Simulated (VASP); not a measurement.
Write the native input for VASP 6.6.1 that does the following.

```yaml
Task: single point
Functional: PBE
Dispersion: D3(BJ)
Potentials_or_basis: VASP PAW PBE potentials, release 64 (Zn, O)
Cutoff: 520 eV
k_mesh: 9 × 9 × 1
Occupations: gaussian, width 0.05 eV
Spin: no spin polarisation
Dipole_correction: yes
Further_INCAR_settings: ALGO = Normal; EDIFF = 1e-06; NBANDS = 16; NELMDL = -8
```

The structure of ZnO lies in POSCAR:

```
ZnO
1.0
    3.2707358081      0.0000000000      0.0000000000
   -1.6353679041      2.8325402989      0.0000000000
    0.0000000000      0.0000000000     17.5000000000
Zn O
1 1
Direct
    0.3333333333      0.6666666667      0.2571428571
    0.6666666667      0.3333333333      0.2571428571
```

One way to write it, as run:

INCAR

```
SYSTEM = ZnO
ALGO     = Normal         ! electronic algorithm
DIPOL    = 0.5 0.5 0.257
EDIFF    = 1E-6           ! SCF threshold, eV
ENCUT    = 520            ! plane-wave cutoff, eV
GGA      = PE             ! functional
GGA_COMPAT= .FALSE.      
IDIPOL   = 3            
ISIF     = 2              ! what is computed and relaxed
ISMEAR   = 0              ! smearing method
IVDW     = 12             ! dispersion correction
LASPH    = .TRUE.         ! aspherical terms in the spheres
LCHARG   = .TRUE.         ! write CHGCAR
LDIPOL   = .TRUE.       
LELF     = .TRUE.         ! ELF
LREAL    = .FALSE.        ! projectors in reciprocal space
LVACPOTAV= .TRUE.       
LVHAR    = .TRUE.       
LWAVE    = .FALSE.        ! write WAVECAR
NBANDS   = 16             ! bands
NELM     = 120            ! most SCF steps
NELMDL   = -8           
PREC     = Accurate       ! precision mode
SIGMA    = 0.05           ! smearing width, eV
```

KPOINTS

```
k-points
0
G
  9 9 1
  0 0 0
```

Potentials or basis: VASP PAW PBE potentials, release 64 (Zn, O).

Launch:

```bash
$ cat potpaw_PBE.64/Zn/POTCAR potpaw_PBE.64/O/POTCAR > POTCAR
$ mpirun -np 1 vasp_std > vasp.out
```

It gave:

```
Band gap on the k mesh     : 1.66 eV
Dispersion energy per atom : -0.082 eV
```

It took 24 s on 1 thread of Intel(R) Xeon(R) 6975P-C (Granite Rapids) (shared host), peak memory 0.28 GiB.
